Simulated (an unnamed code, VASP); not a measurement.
# Two plane-wave programs on ScInSbP3

File INCAR:

```
  PREC = Accurate
  ENCUT = 600
  EDIFF = 1E-6
  ISMEAR = 0
  SIGMA = 0.1
  LREAL = False
  LASPH = True
  NELM = 60
  ALGO = Normal
  ISIF = 3
  LWAVE = False
  LCHARG = False
  GGA = PE
  IBRION = 2
  NSW = 90
  EDIFFG = -0.04
```

File KPOINTS:

```
Automatic mesh
0
Gamma
  6 6 2
```

The input POSCAR:

```
ScInSbP3
1.0
    4.7427687800      0.0000000000      0.0000000000
   -2.3713843900      4.1073582500      0.0000000000
    0.0000000000      0.0000000000      7.5287779200
Sc In Sb P
1 1 1 3
Direct
    0.3333333300      0.6666666700      0.5000000000
    0.0000000000      0.0000000000      0.5000000000
    0.3333333300      0.6666666700      0.0000000000
    0.6666666700      0.3333333300      0.1516768600
    0.6666666700      0.3333333300      0.8483231400
    0.6666666700      0.3333333300      0.5000000000
```

Input for the unnamed code:

```yaml
crystal:
  lattice:
    - [4.74276878, 0.0, 0.0]
    - [-2.37138439, 4.10735825, 0.0]
    - [0.0, 0.0, 7.52877792]
  atoms:
    - { symbol: Sc, position: [0.33333333, 0.66666667, 0.5] }
    - { symbol: In, position: [0.0, 0.0, 0.5] }
    - { symbol: Sb, position: [0.33333333, 0.66666667, 0.0] }
    - { symbol: P, position: [0.66666667, 0.33333333, 0.15167686] }
    - { symbol: P, position: [0.66666667, 0.33333333, 0.84832314] }
    - { symbol: P, position: [0.66666667, 0.33333333, 0.5] }
basis:
  ecutwfc: 420
kpoints:
  mp_grid: { grid: [6, 6, 2] }
hamiltonian:
  xc: pbe
scf:
  occupations: { method: gaussian, width: 0.1 }
  lower_state_search: "off"
output:
  forces: true
  stress: true
  eigenvalues: true
relax:
  adjacent_minimum: "off"
  f_tol: 0.04
  max_steps: 70
  cell: { stress_tol: 0.4 }
```

Alike in both runs: task relaxation of cell and atoms; functional PBE; k mesh 6 × 6 × 2; occupations gaussian, width 0.1 eV; no spin polarisation.

|  | VASP | unnamed code |
| --- | --- | --- |
| version | VASP 6.6.1 | unnamed code |
| potentials or method | VASP PAW PBE potentials, release 64 (Sc_sv, In_d, Sb, P) | scalar-relativistic, plane waves, PAW |
| plane-wave cutoff (eV) | 600 | 420 |
| valence electrons in the cell | 44 | 54 |

VASP gave:

```
gap on the k mesh at the Fermi level, each at its own relaxed structure (eV)  : none
relaxed volume (Å³/atom)                                                      : 24.25
relaxed length of the cell vector where the two differ most in proportion (Å) : 7.089
```

Problem. What did the unnamed code give for the same quantities?

Solution. gap on the k mesh at the Fermi level, each at its own relaxed structure (eV): none; relaxed volume (Å³/atom): 24.20; relaxed length of the cell vector where the two differ most in proportion (Å): 7.132.

A gap of «none» marks a metal or a gap that the smearing closes. VASP's potentials hold 44 valence electrons a cell and the unnamed code's 54, so a difference there can come from the potentials and not from the codes.

The k mesh is coarse, so the values compare programs but aren't converged. Neither program's run includes spin-orbit coupling.

Time and hardware:

|  | unnamed code | VASP |
| --- | --- | --- |
| wall time | 144 s | not given |
| run on | 1 thread | 1 core |
| processor | AMD EPYC 7571 | virtual AMD Turin |
| launch command | `dft run input.yaml --threads 1 --pin off --max-ram 2560MiB --backend cpu --events-out ev --progress --plain --runs-dir out` | `mpirun -np 1 vasp_std > vasp.out` |

Each run was timed once on a shared host, so it is rough. The unnamed code's time covers its whole relaxation, of 6 steps. The unnamed code was a development build. These times show the scale of the cost.
